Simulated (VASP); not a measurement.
# TaC (f.blda) (Fm-3m) in VASP: single point with LDA

Aim: the single point of TaC (f.blda) with LDA.

All numbers are computed with VASP 6.6.1; they aren't measurements. Logs are shortened: lines on timing, memory, paths and dates and some standing lists are left out, and cuts for length are marked.

## Step 1: The cell of the first run

The structure is cubic, space group Fm-3m (No. 225). The conventional cell has a = 4.440 Å, b = 4.440 Å, c = 4.440 Å, α = 90.00°, β = 90.00°, γ = 90.00°. Ta (site symmetry m-3m) has 6 C at 2.22 Å within 2.9 Å. C (site symmetry m-3m) has 6 Ta at 2.22 Å within 2.9 Å.

## Step 2: Single point, LDA

The input, INCAR:

```
SYSTEM = TaC
PREC = Accurate
ENCUT = 600
EDIFF = 1E-6
ISMEAR = 0
SIGMA = 0.1
LREAL = .FALSE.
LASPH = .TRUE.
NELM = 120
ALGO = Normal
ISIF = 2
LWAVE = .FALSE.
LCHARG = .TRUE.
LELF = .TRUE.
LVHAR = .TRUE.
NBANDS = 14
GGA_COMPAT = .FALSE.
```

The input, KPOINTS:

```
Automatic mesh
0
G
  8 8 8
  0 0 0
```

The input, POSCAR:

```
TaC
1.0
    0.0000000000      2.2200000000      2.2200000000
    2.2200000000      0.0000000000      2.2200000000
    2.2200000000      2.2200000000      0.0000000000
Ta C
1 1
Direct
    0.0000000000      0.0000000000      0.0000000000
    0.5000000000      0.5000000000      0.5000000000
```

Potentials or basis: VASP PAW LDA potentials, release 64 (Ta_pv, C).

Command:

```
cat potpaw_LDA.64/Ta_pv/POTCAR potpaw_LDA.64/C/POTCAR > POTCAR
mpirun -np 1 vasp_std > vasp.out
```

OUTCAR:

```text
SYSTEM = TaC
   PREC = Accurate
   ENCUT = 600
   EDIFF = 1E-6
   ISMEAR = 0
   LREAL = .FALSE.
   LASPH = .TRUE.
   NELM = 120
   ISIF = 2

 ion  position               nearest neighbor table
   1  0.000  0.000  0.000-   2 2.22   2 2.22   2 2.22   2 2.22   2 2.22   2 2.22
   2  0.500  0.500  0.500-   1 2.22   1 2.22   1 2.22   1 2.22   1 2.22   1 2.22

  LATTYP: Found a face centered cubic cell.
 ALAT       =     4.4400000000

  Lattice vectors:

 A1 = (   0.0000000000,   2.2200000000,   2.2200000000)
 A2 = (   2.2200000000,   0.0000000000,   2.2200000000)
 A3 = (   2.2200000000,   2.2200000000,   0.0000000000)

Analysis of symmetry for initial positions (statically):
=====================================================================
 Subroutine PRICEL returns:
 Original cell was already a primitive cell.

 Routine SETGRP: Setting up the symmetry group for a
 face centered cubic supercell.

 Subroutine GETGRP returns: Found 48 space group operations
 (whereof 48 operations were pure point group operations)
 out of a pool of 48 trial point group operations.

The static configuration has the point symmetry O_h .

Analysis of symmetry for dynamics (positions and initial velocities):
=====================================================================
 Subroutine PRICEL returns:
 Original cell was already a primitive cell.

 Routine SETGRP: Setting up the symmetry group for a
 face centered cubic supercell.

 Subroutine GETGRP returns: Found 48 space group operations
 (whereof 48 operations were pure point group operations)
 out of a pool of 48 trial point group operations.

The dynamic configuration has the point symmetry O_h .

 Subroutine INISYM returns: Found 48 space group operations
 (whereof 48 operations are pure point group operations),
 and found     1 'primitive' translations

----------------------------------------------------------------------------------------

                                     Primitive cell

  volume of cell :      21.8821

  direct lattice vectors                    reciprocal lattice vectors
     0.000000000  2.220000000  2.220000000    -0.225225225  0.225225225  0.225225225
     2.220000000  0.000000000  2.220000000     0.225225225 -0.225225225  0.225225225
     2.220000000  2.220000000  0.000000000     0.225225225  0.225225225 -0.225225225

  length of vectors
     3.139554108  3.139554108  3.139554108     0.390101533  0.390101533  0.390101533

  position of ions in fractional coordinates (direct lattice)
     0.000000000  0.000000000  0.000000000
     0.500000000  0.500000000  0.500000000

  ion indices of the primitive-cell ions
   primitive index   ion index
                 1           1
                 2           2

----------------------------------------------------------------------------------------

 KPOINTS: Automatic mesh

Automatic generation of k-mesh.
 Grid dimensions read from file:
 generate k-points for:    8    8    8

 Generating k-lattice:

  Cartesian coordinates                     Fractional coordinates (reciprocal lattice)
    -0.028153153  0.028153153  0.028153153     0.125000000  0.000000000  0.000000000
     0.028153153 -0.028153153  0.028153153     0.000000000  0.125000000  0.000000000
     0.028153153  0.028153153 -0.028153153     0.000000000  0.000000000  0.125000000

  Length of vectors
     0.048762692  0.048762692  0.048762692

  Shift w.r.t. Gamma in fractional coordinates (k-lattice)
     0.000000000  0.000000000  0.000000000

 Subroutine IBZKPT returns following result:
 ===========================================

 Found     29 irreducible k-points:

 Following reciprocal coordinates:
            Coordinates               Weight
  0.000000  0.000000  0.000000      1.000000
  0.125000  0.000000  0.000000      8.000000
  0.250000  0.000000  0.000000      8.000000
  0.375000  0.000000  0.000000      8.000000
  0.500000  0.000000  0.000000      4.000000
  0.125000  0.125000  0.000000      6.000000
[... 16 lines left out ...]
  0.500000  0.250000  0.125000     48.000000
 -0.375000  0.250000  0.125000     24.000000
 [... further k-points ...]
   k-points           NKPTS =     29   k-points in BZ     NKDIM =     29   number of bands    NBANDS=     14
   number of dos      NEDOS =    301   number of ions     NIONS =      2
   total plane-waves  NPLWV =  21952
   dimension x,y,z NGX =    28 NGY =   28 NGZ =   28
   dimension x,y,z NGXF=    56 NGYF=   56 NGZF=   56
   ions per type =               1   1
   NGX,Y,Z   is equivalent  to a cutoff of  14.83, 14.83, 14.83 a.u.
   NGXF,Y,Z  is equivalent  to a cutoff of  29.65, 29.65, 29.65 a.u.
 SYSTEM =  TaC
   PREC   = accura    normal or accurate (medium, high low for compatibility)
   ISTART =      0    job   : 0-new  1-cont  2-samecut
   ICHARG =      2    charge: 1-file 2-atom 10-const
   ISPIN  =      1    spin polarized calculation?
   LNONCOLLINEAR =      F non collinear calculations
   LSORBIT =      F    spin-orbit coupling
   LASPH  =      T    aspherical Exc in radial PAW
   ENCUT  =  600.0 eV  44.10 Ry    6.64 a.u.   6.27  6.27  6.27*2*pi/ulx,y,z
   NELM   =    120;   NELMIN=  2; NELMDL= -5     # of ELM steps
   EDIFF  = 0.1E-05   stopping-criterion for ELM
   LREAL  =      F    real-space projection
   EDIFFG = 0.1E-04   stopping-criterion for IOM
   NSW    =      0    number of steps for IOM
   IBRION =     -1    ionic relax: 0-MD 1-quasi-New 2-CG
   NFREE  =      0    steps in history (QN), initial steepest desc. (CG)
   ISIF   =      2    stress and relaxation
   ISYM   =      2    0-nonsym 1-usesym 2-fastsym
   POTIM  = 0.5000    time-step for ionic-motion
   TEBEG  =    0.0;   TEEND  =   0.0 temperature during run
   PSTRESS=    0.0 pullay stress
   NELECT =      15.0000    total number of electrons
   NUPDOWN=      -1.0000    fix difference up-down
   EMIN   =  10.00;   EMAX   =-10.00  energy-range for DOS
   EFERMI =   0.00;   METHOD = LEGACY
   ISMEAR =     0;   SIGMA  =   0.10  broadening in eV -4-tet -1-fermi 0-gaus
   EFERMI_NEDOS =   21; number of points for ismear=-14 and -15
   IALGO  =     38    algorithm
   IMIX   =      4    mixing-type and parameters
     AMIX     =   0.40;   BMIX     =  1.00
     AMIX_MAG =   1.60;   BMIX_MAG =  1.00
  volume/ion in A,a.u.               =      10.94        73.83
  Fermi-wavevector in a.u.,A,eV,Ry     =   1.443474  2.727770 28.349330  2.083617
  Thomas-Fermi vector in A             =   2.561878
   LORBIT       =      0    0 simple, 1 ext, 2 COOP (PROOUT), +10 PAW based schemes
   GGA     = CA    functional components
   LHFCALC =     F    Hartree Fock is set to
   AEXX    =    0.0000 exact exchange contribution
   IVDW    =     0    specifies the selected vdW correction
   LEPSILON=     F    determine dielectric tensor
   LRPA    =     F    only Hartree local field effects (RPA)
 non-spin polarized calculation
 Gauss-broadening in eV      SIGMA  =   0.10
  energy-cutoff  :      600.00
  volume of cell :       21.88
 maximum number of plane-waves:       745
 NGX is ok and might be reduce to    28
   NGX = 13   NGY = 13   NGZ = 13

 number of electron      14.9999999 magnetization

 Free energy of the ion-electron system (eV)
  ---------------------------------------------------
  ext. energy  EPLUGINS =         0.00000000
  ---------------------------------------------------
  free energy    TOTEN  =       -24.28409621 eV

  energy without entropy =      -24.27858542  energy(sigma->0) =      -24.28134082

 E-fermi :   8.6153     XC(G=0): -13.4315

 val. band max:        8.2903117192   @ k =   0.3750   0.1250   0.0000
 cond. band min:       8.6808886478   @ k =  -0.3750   0.3750   0.1250
 fundamental gap:      0.3905769286
 Fermi energy:         8.6153299753

 k-point     1 :       0.0000    0.0000    0.0000
  band No.  band energies     occupation
      1     -26.4260      2.00000
      2     -26.4260      2.00000
      3     -26.4260      2.00000
      4      -6.2829      2.00000
      5       7.0164      2.00000
      6       7.0164      2.00000
      7       7.0164      2.00000
      8       7.9750      2.00000
      9       7.9750      2.00000
     10       7.9750      2.00000
     11       9.0389      0.00000
     12       9.0389      0.00000
     13      15.2832      0.00000
     14      18.5399      0.00000

 k-point     2 :       0.1250    0.0000    0.0000
  band No.  band energies     occupation
      1     -26.5435      2.00000
      2     -26.4378      2.00000
      3     -26.4378      2.00000
      4      -5.8379      2.00000
      5       5.4334      2.00000
      6       5.9324      2.00000
      7       5.9324      2.00000
      8       7.6967      2.00000
      9       7.6967      2.00000
     10       8.7375      0.08416
     11      11.2784      0.00000
     12      11.2784      0.00000
     13      16.0299      0.00000
     14      19.6111      0.00000

 k-point     3 :       0.2500    0.0000    0.0000
  band No.  band energies     occupation
      1     -26.8170      2.00000
      2     -26.4661      2.00000
      3     -26.4661      2.00000
      4      -4.6376      2.00000
      5       3.2023      2.00000
      6       4.2830      2.00000
      7       4.2830      2.00000
      8       8.8035      0.00780
      9       8.8035      0.00780
     10       9.4760      0.00000
     11      14.2543      0.00000
     12      14.2543      0.00000
     13      17.1696      0.00000
     14      20.4585      0.00000
[... 324 lines left out ...]
 k-point    23 :       0.5000    0.2500    0.1250
  band No.  band energies     occupation
      1     -27.0115      2.00000
      2     -26.6848      2.00000
      3     -26.5487      2.00000
      4      -3.0224      2.00000
      5       1.3511      2.00000
      6       3.4538      2.00000
      7       3.8027      2.00000
      8       8.7337      0.09420
      9      11.3662      0.00000
     10      11.8803      0.00000
     11      13.9820      0.00000
     12      16.6951      0.00000
     13      18.9491      0.00000
     14      20.4266      0.00000

 k-point    24 :      -0.3750    0.2500    0.1250
  band No.  band energies     occupation
      1     -27.0717      2.00000
      2     -26.7052      2.00000
      3     -26.5720      2.00000
      4      -2.5557      2.00000
      5       0.9493      2.00000
      6       3.3422      2.00000
      7       3.5430      2.00000
      8      10.0486      0.00000
      9      10.3005      0.00000
     10      12.0430      0.00000
     11      15.9440      0.00000
     12      16.3460      0.00000
     13      18.1981      0.00000
     14      20.4429      0.00000

 [... further k-points ...]
[... 5 lines left out ...]
  --------------------------------------------------------------------------------------
  -------------------------------------------------------------------------------------
  Total       -0.6097731     -0.6097731     -0.6097731      0.0000000     -0.0000000      0.0000000
  in kB      -44.6467577    -44.6467577    -44.6467577      0.0000000     -0.0000000      0.0000000
  external PRESSURE =     -44.6467577 kB  Pullay stress =       0.0000000 kB

 VOLUME and BASIS-vectors are now :
 -----------------------------------------------------------------------------
  energy-cutoff  :      600.00
  volume of cell :       21.88
      direct lattice vectors                 reciprocal lattice vectors
     0.000000000  2.220000000  2.220000000    -0.225225225  0.225225225  0.225225225
     2.220000000  0.000000000  2.220000000     0.225225225 -0.225225225  0.225225225
     2.220000000  2.220000000  0.000000000     0.225225225  0.225225225 -0.225225225

 POSITION                                       TOTAL-FORCE (eV/Angst)
 -----------------------------------------------------------------------------------
      0.00000      0.00000      0.00000        -0.000000     -0.000000     -0.000000
      2.22000      2.22000      2.22000         0.000000      0.000000      0.000000
 -----------------------------------------------------------------------------------
    total drift:                                0.000000      0.000000      0.000000

  FREE ENERGIE OF THE ION-ELECTRON SYSTEM (eV)
  ---------------------------------------------------
  free  energy   TOTEN  =       -24.2840962150 eV

  energy  without entropy=      -24.2785854204  energy(sigma->0) =      -24.28134082
```

It took 22 s on 1 thread of Intel Xeon 8259CL, shared host; peak memory 0.15 GiB.

What came out:

| Item | Value |
| --- | --- |
| Free energy | -24.2841 eV |
| Pressure | -4.5 GPa |

Levels at points of the mesh, in eV from the Fermi level:
```csv
k point,band 5,band 6,band 7,band 8,band 9,band 10,band 11,band 12
"(0.00, 0.00, 0.00)",-1.60,-1.60,-1.60,-0.64,-0.64,-0.64,0.42,0.42
"(0.50, 0.00, 0.00)",-8.96,-5.73,-5.73,2.50,2.50,3.52,5.35,9.84
"(0.50, 0.50, 0.00)",-4.83,-4.71,-1.90,-1.90,2.41,3.90,3.90,6.78
```

Caveat: spin-orbit coupling is left out, which moves the levels of the heavy elements.
